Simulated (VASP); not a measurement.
Wanted: the native input for a VASP 6.6.1 run.

```yaml
Task: single point
Functional: PBE
Potentials_or_basis: VASP PAW PBE potentials, release 64 (Mg_sv, F)
Cutoff: 840 eV
k_mesh: 6 × 6 × 8
Occupations: gaussian, width 0.02 eV
Spin: no spin polarisation
Dipole_correction: no
Further_INCAR_settings: ALGO = Normal; EDIFF = 1e-06; NBANDS = 33
```

The structure of MgF2 lies in POSCAR:

```
MgF2
1.0
    4.4861899013      0.0000000000      0.0000000000
    0.0000000000      4.4861899013      0.0000000000
    0.0000000000      0.0000000000      3.1941528983
Mg F
2 4
Direct
    0.5000000000      0.5000000000      0.5000000000
    0.0000000000      0.0000000000      0.0000000000
    0.6952986136      0.6952986136      0.0000000000
    0.8047013864      0.1952986136      0.5000000000
    0.3047013864      0.3047013864      0.0000000000
    0.1952986136      0.8047013864      0.5000000000
```

This cell differs from its parent crystal: biaxial strain in the a-b plane: -4.5 %, then relaxed in part.

One way to write it, as run:

INCAR

```
SYSTEM = MgF2
  PREC = Accurate
  ENCUT = 840
  EDIFF = 1E-6
  ISMEAR = 0
  SIGMA = 0.02
  LREAL = .FALSE.
  LASPH = .TRUE.
  NELM = 120
  ALGO = Normal
  ISIF = 2
  LWAVE = .FALSE.
  LCHARG = .FALSE.
  GGA = PE
  NBANDS = 33
  GGA_COMPAT = .FALSE.
```

KPOINTS

```
Automatic mesh
0
G
  6 6 8
  0 0 0
```

Potentials or basis: VASP PAW PBE potentials, release 64 (Mg_sv, F).

Command:

```sh
$ cat potpaw_PBE.64/Mg_sv/POTCAR potpaw_PBE.64/F/POTCAR > POTCAR
$ mpirun -np 1 vasp_std > vasp.out
```

Results of the run:

```
Pressure               : 6.0 GPa
Largest force          : 0.004 eV/Å
Band gap on the k mesh : 7.11 eV
```

Caveat: the cell differs from its parent crystal (biaxial strain in the a-b plane: -4.5 %, then relaxed in part); the stress differs along the axes, from 0 to 9 GPa.

It took 2.6 min on 1 thread of Intel(R) Xeon(R) Platinum 8259CL CPU @ 2.50GHz (Skylake/Cascade Lake), with other jobs on the host, peak memory 0.31 GiB.
